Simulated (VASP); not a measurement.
# Mn2As (P4/nmm) in VASP: single point with PBE

Aim: the single point of Mn2As with PBE.

All numbers are computed with VASP 6.6.1; they aren't measurements. Logs are shortened: lines on timing, memory, paths and dates and some standing lists are left out, and cuts for length are marked.

## Step 1: The cell of the first run

It takes space group P4/nmm (No. 129, tetragonal). The conventional cell has a = 3.615 Å, b = 3.615 Å, c = 6.335 Å, α = 90.00°, β = 90.00°, γ = 90.00°. Within 3.2 Å of Mn (site symmetry 4mm) lie 5 As at 2.44 to 2.62 Å and 8 Mn at 2.87 to 3.16 Å. Within 3.2 Å of Mn (site symmetry -4m2) lie 4 As at 2.45 Å and 8 Mn at 2.56 to 2.87 Å. As (site symmetry 4mm) has 9 Mn at 2.44 to 2.62 Å within 3.2 Å.

## Step 2: Single point, PBE, collinear spin, ferromagnetic start

Input file INCAR:

```
PREC = Accurate ; ENCUT = 520
EDIFF = 1E-6 ; ISMEAR = 0
SIGMA = 0.1 ; LREAL = F
LASPH = T ; NELM = 150
ALGO = Fast ; ISIF = 2
LWAVE = F ; LCHARG = F
ISPIN = 2 ; MAGMOM = 4 4 4 4 0 0
LORBIT = 11 ; LMAXMIX = 4
GGA = PE ; NBANDS = 44
```

Input file KPOINTS:

```
regular mesh
0
Gamma
  6 6 4
```

Input file POSCAR:

```
Mn2As
1.0
    3.6150150300      0.0000000000      0.0000000000
    0.0000000000      3.6150150300      0.0000000000
    0.0000000000      0.0000000000      6.3349170700
Mn As
4 2
Direct
    0.5000000000      0.0000000000      0.3528180100
    0.5000000000      0.5000000000      0.0000000000
    0.0000000000      0.0000000000      0.0000000000
    0.0000000000      0.5000000000      0.6471819900
    0.5000000000      0.0000000000      0.7383260100
    0.0000000000      0.5000000000      0.2616739900
```

Potentials or basis: VASP PAW PBE potentials, release 64 (Mn_pv, As).

Started as:

```bash
cat potpaw_PBE.64/Mn_pv/POTCAR potpaw_PBE.64/As/POTCAR > POTCAR
mpirun -np 1 vasp_std > vasp.out
```

OUTCAR:

```text
PREC = Accurate
   ENCUT = 520
   EDIFF = 1E-6
   ISMEAR = 0
   LREAL = F
   LASPH = T
   NELM = 150
   ISIF = 2
   ISPIN = 2
   LORBIT = 11
   GGA = PE

 ion  position               nearest neighbor table
   1  0.500  0.000  0.353-   5 2.44   6 2.62   6 2.62   6 2.62   6 2.62   2 2.87   3 2.87   3 2.87
                             2 2.87   4 3.16   4 3.16   4 3.16   4 3.16
   2  0.500  0.500  0.000-   5 2.45   6 2.45   5 2.45   6 2.45   3 2.56   3 2.56   3 2.56   3 2.56
                             1 2.87   4 2.87   1 2.87   4 2.87
   3  0.000  0.000  0.000-   5 2.45   6 2.45   6 2.45   5 2.45   2 2.56   2 2.56   2 2.56   2 2.56
                             1 2.87   1 2.87   4 2.87   4 2.87
   4  0.000  0.500  0.647-   6 2.44   5 2.62   5 2.62   5 2.62   5 2.62   2 2.87   2 2.87   3 2.87
                             3 2.87   1 3.16   1 3.16   1 3.16   1 3.16
   5  0.500  0.000  0.738-   1 2.44   2 2.45   3 2.45   2 2.45   3 2.45   4 2.62   4 2.62   4 2.62
                             4 2.62
   6  0.000  0.500  0.262-   4 2.44   3 2.45   2 2.45   3 2.45   2 2.45   1 2.62   1 2.62   1 2.62
                             1 2.62

  LATTYP: Found a simple tetragonal cell.
 ALAT       =     3.6150150300
 C/A-ratio  =     1.7523902439

  Lattice vectors:

 A1 = (   3.6150150300,   0.0000000000,   0.0000000000)
 A2 = (   0.0000000000,   3.6150150300,   0.0000000000)
 A3 = (   0.0000000000,   0.0000000000,   6.3349170700)

Analysis of symmetry for initial positions (statically):
=====================================================================
 Subroutine PRICEL returns:
 Original cell was already a primitive cell.

 Routine SETGRP: Setting up the symmetry group for a
 simple tetragonal supercell.

 Subroutine GETGRP returns: Found 16 space group operations
 (whereof  8 operations were pure point group operations)
 out of a pool of 16 trial point group operations.

The static configuration has the point symmetry D_2d.
 The point group associated with its full space group is D_4h.

Analysis of symmetry for dynamics (positions and initial velocities):
=====================================================================
 Subroutine PRICEL returns:
 Original cell was already a primitive cell.

 Routine SETGRP: Setting up the symmetry group for a
 simple tetragonal supercell.

 Subroutine GETGRP returns: Found 16 space group operations
 (whereof  8 operations were pure point group operations)
 out of a pool of 16 trial point group operations.

The dynamic configuration has the point symmetry D_2d.
 The point group associated with its full space group is D_4h.

Analysis of structural, dynamic, and magnetic symmetry:
=====================================================================
 Subroutine PRICEL returns:
 Original cell was already a primitive cell.

 Routine SETGRP: Setting up the symmetry group for a
 simple tetragonal supercell.

 Subroutine GETGRP returns: Found 16 space group operations
 (whereof  8 operations were pure point group operations)
 out of a pool of 16 trial point group operations.

The overall configuration has the point symmetry D_2d.
 The point group associated with its full space group is D_4h.

 Subroutine INISYM returns: Found 16 space group operations
 (whereof  8 operations are pure point group operations),
 and found     1 'primitive' translations

----------------------------------------------------------------------------------------

                                     Primitive cell

  volume of cell :      82.7868

  direct lattice vectors                    reciprocal lattice vectors
     3.615015030  0.000000000  0.000000000     0.276624023  0.000000000  0.000000000
     0.000000000  3.615015030  0.000000000     0.000000000  0.276624023  0.000000000
     0.000000000  0.000000000  6.334917070     0.000000000  0.000000000  0.157855263

  length of vectors
     3.615015030  3.615015030  6.334917070     0.276624023  0.276624023  0.157855263

  position of ions in fractional coordinates (direct lattice)
     0.500000000  0.000000000  0.352818010
     0.500000000  0.500000000  0.000000000
     0.000000000  0.000000000  0.000000000
     0.000000000  0.500000000  0.647181990
     0.500000000  0.000000000  0.738326010
     0.000000000  0.500000000  0.261673990

  ion indices of the primitive-cell ions
   primitive index   ion index
                 1           1
                 2           2
                 3           3
                 4           4
                 5           5
                 6           6

----------------------------------------------------------------------------------------

 KPOINTS: regular mesh

Automatic generation of k-mesh.
 Grid dimensions read from file:
 generate k-points for:    6    6    4

 Generating k-lattice:

  Cartesian coordinates                     Fractional coordinates (reciprocal lattice)
     0.046104004  0.000000000  0.000000000     0.166666667  0.000000000  0.000000000
     0.000000000  0.046104004  0.000000000     0.000000000  0.166666667  0.000000000
     0.000000000  0.000000000  0.039463816     0.000000000  0.000000000  0.250000000

  Length of vectors
     0.046104004  0.046104004  0.039463816

  Shift w.r.t. Gamma in fractional coordinates (k-lattice)
     0.000000000  0.000000000  0.000000000

 Subroutine IBZKPT returns following result:
 ===========================================

 Found     30 irreducible k-points:

 Following reciprocal coordinates:
            Coordinates               Weight
  0.000000  0.000000  0.000000      1.000000
  0.166667  0.000000  0.000000      4.000000
  0.333333  0.000000  0.000000      4.000000
  0.500000  0.000000  0.000000      2.000000
  0.166667  0.166667  0.000000      4.000000
  0.333333  0.166667  0.000000      8.000000
[... 16 lines left out ...]
  0.333333  0.000000  0.500000      4.000000
  0.500000  0.000000  0.500000      2.000000
 [... further k-points ...]
   k-points           NKPTS =     30   k-points in BZ     NKDIM =     30   number of bands    NBANDS=     44
   number of dos      NEDOS =    301   number of ions     NIONS =      6
   total plane-waves  NPLWV =  37632
   dimension x,y,z NGX =    28 NGY =   28 NGZ =   48
   dimension x,y,z NGXF=    56 NGYF=   56 NGZF=   96
   ions per type =               4   2
   NGX,Y,Z   is equivalent  to a cutoff of  12.88, 12.88, 12.60 a.u.
   NGXF,Y,Z  is equivalent  to a cutoff of  25.75, 25.75, 25.19 a.u.
 SYSTEM =  unknown system
   PREC   = accura    normal or accurate (medium, high low for compatibility)
   ISTART =      0    job   : 0-new  1-cont  2-samecut
   ICHARG =      2    charge: 1-file 2-atom 10-const
   ISPIN  =      2    spin polarized calculation?
   LNONCOLLINEAR =      F non collinear calculations
   LSORBIT =      F    spin-orbit coupling
   LASPH  =      T    aspherical Exc in radial PAW
   ENCUT  =  520.0 eV  38.22 Ry    6.18 a.u.   6.72  6.72 11.78*2*pi/ulx,y,z
   NELM   =    150;   NELMIN=  2; NELMDL= -5     # of ELM steps
   EDIFF  = 0.1E-05   stopping-criterion for ELM
   LREAL  =      F    real-space projection
   EDIFFG = 0.1E-04   stopping-criterion for IOM
   NSW    =      0    number of steps for IOM
   IBRION =     -1    ionic relax: 0-MD 1-quasi-New 2-CG
   NFREE  =      0    steps in history (QN), initial steepest desc. (CG)
   ISIF   =      2    stress and relaxation
   ISYM   =      2    0-nonsym 1-usesym 2-fastsym
   POTIM  = 0.5000    time-step for ionic-motion
   TEBEG  =    0.0;   TEEND  =   0.0 temperature during run
   PSTRESS=    0.0 pullay stress
   NELECT =      62.0000    total number of electrons
   NUPDOWN=      -1.0000    fix difference up-down
   EMIN   =  10.00;   EMAX   =-10.00  energy-range for DOS
   EFERMI =   0.00;   METHOD = LEGACY
   ISMEAR =     0;   SIGMA  =   0.10  broadening in eV -4-tet -1-fermi 0-gaus
   EFERMI_NEDOS =   21; number of points for ismear=-14 and -15
   IALGO  =     68    algorithm
   IMIX   =      4    mixing-type and parameters
     AMIX     =   0.40;   BMIX     =  1.00
     AMIX_MAG =   1.60;   BMIX_MAG =  1.00
  volume/ion in A,a.u.               =      13.80        93.11
  Fermi-wavevector in a.u.,A,eV,Ry     =   1.486683  2.809423 30.071951  2.210226
  Thomas-Fermi vector in A             =   2.599938
   LORBIT       =     11    0 simple, 1 ext, 2 COOP (PROOUT), +10 PAW based schemes
   GGA     = PE    functional components
   LHFCALC =     F    Hartree Fock is set to
   AEXX    =    0.0000 exact exchange contribution
   IVDW    =     0    specifies the selected vdW correction
   LEPSILON=     F    determine dielectric tensor
   LRPA    =     F    only Hartree local field effects (RPA)
 spin polarized calculation
 RMM-DIIS sequential band-by-band and
 Gauss-broadening in eV      SIGMA  =   0.10
  energy-cutoff  :      520.00
  volume of cell :       82.79
 maximum number of plane-waves:      2248
 NGX is ok and might be reduce to    28
   NGX = 13   NGY = 13   NGZ = 23

 number of electron      61.9999922 magnetization       9.9964453

 number of electron      61.9999922 magnetization      10.0044435

 Free energy of the ion-electron system (eV)
  ---------------------------------------------------
  ext. energy  EPLUGINS =         0.00000000
  ---------------------------------------------------
  free energy    TOTEN  =       -46.28394829 eV

  energy without entropy =      -46.26980833  energy(sigma->0) =      -46.27687831

 E-fermi :   8.8050     XC(G=0): -12.3198

 val. band max:        8.7960948219   @ k =   0.0000   0.0000   0.0000
 cond. band min:       8.8485806047   @ k =   0.0000   0.0000   0.2500
 fundamental gap:      0.0524857828
 Fermi energy:         8.8049949147

 spin component 1

 k-point     1 :       0.0000    0.0000    0.0000
  band No.  band energies     occupation
      1     -40.7673      1.00000
      2     -40.7673      1.00000
      3     -40.7510      1.00000
      4     -40.7510      1.00000
      5     -40.5066      1.00000
      6     -40.4957      1.00000
[... 35 lines left out ...]
     42      12.9073      0.00000
     43      15.3266      0.00000
[... 1017 lines left out ...]
      3     -40.7583      1.00000
      4     -40.7583      1.00000
      5     -40.4997      1.00000
      6     -40.4997      1.00000
[... 35 lines left out ...]
     42      11.8709      0.00000
     43      14.5786      0.00000

 [... further k-points ...]

 spin component 2

 k-point     1 :       0.0000    0.0000    0.0000
  band No.  band energies     occupation
      1     -37.9422      1.00000
      2     -37.9422      1.00000
      3     -37.8642      1.00000
      4     -37.7810      1.00000
      5     -37.6552      1.00000
      6     -37.6552      1.00000
[... 35 lines left out ...]
     42      14.3043      0.00000
     43      16.0097      0.00000
[... 1017 lines left out ...]
      3     -37.8093      1.00000
      4     -37.8093      1.00000
      5     -37.7994      1.00000
      6     -37.7994      1.00000
[... 35 lines left out ...]
     42      13.2665      0.00000
     43      15.3092      0.00000

 [... further k-points ...]

 [bands above 43 left out]

------------------------ aborting loop because EDIFF is reached ----------------------------------------

  FORCE on cell =-STRESS in cart. coord.  units (eV):
  Direction    XX          YY          ZZ          XY          YZ          ZX
  --------------------------------------------------------------------------------------
  -------------------------------------------------------------------------------------
  Total       -0.4873715     -0.4873715     -0.4634794      0.0000000      0.0000000      0.0000000
  in kB       -9.4321249     -9.4321249     -8.9697398      0.0000000      0.0000000      0.0000000
  external PRESSURE =      -9.2779966 kB  Pullay stress =       0.0000000 kB

 VOLUME and BASIS-vectors are now :
 -----------------------------------------------------------------------------
  energy-cutoff  :      520.00
  volume of cell :       82.79
      direct lattice vectors                 reciprocal lattice vectors
     3.615015030  0.000000000  0.000000000     0.276624023  0.000000000  0.000000000
     0.000000000  3.615015030  0.000000000     0.000000000  0.276624023  0.000000000
     0.000000000  0.000000000  6.334917070     0.000000000  0.000000000  0.157855263

 POSITION                                       TOTAL-FORCE (eV/Angst)
 -----------------------------------------------------------------------------------
      1.80751      0.00000      2.23507        -0.000000     -0.000000     -0.022067
      1.80751      1.80751      0.00000         0.000000     -0.000000     -0.000000
      0.00000      0.00000      0.00000        -0.000000      0.000000     -0.000000
      0.00000      1.80751      4.09984        -0.000000     -0.000000      0.022067
      1.80751      0.00000      4.67723        -0.000000     -0.000000      0.059731
      0.00000      1.80751      1.65768         0.000000      0.000000     -0.059731
 -----------------------------------------------------------------------------------
    total drift:                                0.000000      0.000000      0.000000

  FREE ENERGIE OF THE ION-ELECTRON SYSTEM (eV)
  ---------------------------------------------------
  free  energy   TOTEN  =       -46.2839482917 eV

  energy  without entropy=      -46.2698083319  energy(sigma->0) =      -46.27687831

 total charge

# of ion       s       p       d       tot
------------------------------------------
    1        0.251   6.219   5.119  11.590
    2        0.313   6.321   5.229  11.863
    3        0.313   6.321   5.229  11.863
    4        0.251   6.219   5.119  11.590
    5        1.180   1.591   0.107   2.878
    6        1.180   1.591   0.107   2.878
--------------------------------------------------
tot          3.490  28.262  20.912  52.664

 magnetization (x)

# of ion       s       p       d       tot
------------------------------------------
    1        0.015   0.006   3.027   3.049
    2        0.004   0.005   2.019   2.029
    3        0.004   0.005   2.019   2.029
    4        0.015   0.006   3.027   3.049
    5       -0.001  -0.118   0.007  -0.112
    6       -0.001  -0.118   0.007  -0.112
--------------------------------------------------
tot          0.036  -0.214  10.107   9.930
```

Wall time 3 min (1 thread of Intel Xeon Platinum 8488C (Sapphire Rapids), shared host); peak memory 0.31 GiB.

What came out:

```
Free energy                                           : -46.2839 eV
Pressure                                              : -0.9 GPa
Largest force                                         : 0.060 eV/Å
Band gap on the k mesh                                : zero (filled and empty bands overlap)
Net moment                                            : 10.00 μB per cell
Site moments                                          : Mn +3.05, +2.03 (each value once); As -0.11 μB
Valence electrons inside the program's atomic spheres : Mn 11.59, 11.86 (each value once); As 2.88
```

Forces in eV/Å, atoms in the order of the input:
```
Mn   0.000  0.000 -0.022
Mn   0.000  0.000  0.000
Mn   0.000  0.000  0.000
Mn   0.000  0.000  0.022
As   0.000  0.000  0.060
As   0.000  0.000 -0.060
```

Caveat: only a ferromagnetic start was run, and an antiferromagnetic order may lie lower in energy.
